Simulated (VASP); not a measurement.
Runs of VASP 6.6.1 on Nb. The structure is that of space group Im-3m (No. 229), or close to it. The cells are those of the table. 

```csv
task,cell,k mesh for the DOS,occupations for the DOS,gap on the mesh (eV),pressure (GPa)
single point,"a = 2.828 Å, angles 109.5°, 1 atom",-,-,none,7.2
single point,"a = 2.885 Å, angles 109.5°, 1 atom",-,-,none,-3.5
single point,"a = 2.847 Å, angles 109.5°, 1 atom",-,-,none,3.2
single point,"a = 2.904 Å, angles 109.5°, 1 atom",-,-,none,(a)
```

Alike in all rows: level PBE; potentials or basis VASP PAW PBE potentials, release 64 (Nb_sv); no spin polarisation; k mesh 16 × 16 × 16; cutoff (eV) 520; smearing fermi-dirac 0.08 eV.

**Question.** Estimate the missing entries.

**Answer.** (a) -6.5.

A k mesh can miss the band edges, and the runs leave out spin-orbit coupling on Nb.

A gap of «none» marks levels without a gap at the run's occupations.

Run times: 4 timed runs behind this (PBE single point) took 27 to 48 s of wall time each, on one MPI rank of Intel Xeon 8259CL. Launch command: `mpirun -np 1 vasp_std > vasp.out`. The hosts were shared with other jobs, which can slow a run.
